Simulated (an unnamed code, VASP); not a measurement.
**One calculation of Cd3Te2, two programs**

```
Cd Te
1.0
     4.62122    0.00000    0.00000
    -2.31061    4.00210    0.00000
     0.00000    0.00000   13.81889
Cd Te
6 4
Direct
  0.00000 0.00000 0.25000
  0.00000 0.00000 0.75000
  0.33333 0.66667 0.93000
  0.66667 0.33333 0.43000
  0.33333 0.66667 0.57000
  0.66667 0.33333 0.07000
  0.33333 0.66667 0.14300
  0.66667 0.33333 0.64300
  0.33333 0.66667 0.35700
  0.66667 0.33333 0.85700
```

Change from the starting cell: species swapped into the Sn3Pt2 type (P6_3/mmc, No. 194).

Alike in both runs: task relaxation of cell and atoms; functional PBE; k mesh 4 × 4 × 2; occupations gaussian, width 0.2 eV; no spin polarisation.

|  | VASP | unnamed code |
| --- | --- | --- |
| version | VASP 6.6.1 | unnamed code |
| potentials or method | VASP PAW PBE potentials, release 64 (Cd, Te), cutoff 600 eV | scalar-relativistic, plane waves, PAW |
| valence electrons in the cell | 96 | 184 |

```tsv
	VASP	unnamed code	unnamed code less VASP
gap on the k mesh at the Fermi level, each at its own relaxed structure (eV)	none	none	-
relaxed volume (Å³/atom)	34.01	33.97	-0.037
relaxed cell length with the largest relative difference (Å)	17.075	17.218	+0.1425
```

A gap of «none» marks a metal or a gap that the smearing closes. VASP's potentials hold 96 valence electrons a cell and the unnamed code's 184, so a difference there can come from the potentials and not from the codes.

The k mesh is coarse, so the values compare programs but aren't converged. Neither program's run includes spin-orbit coupling. Noted on VASP's run: the volume moved by over 15 %.

Time and hardware:

- unnamed code: 176 s of wall time on 1 thread of an Arm Neoverse V2, started by `dft run input.yaml --threads 1 --pin off --max-ram 2560MiB --backend cpu --events-out ev --progress --plain --runs-dir out`.

Each time is that of a single run on a shared host, so it is rough. The unnamed code's time covers its whole relaxation, of 10 steps. The unnamed code was a development build. These times show the scale of the cost.
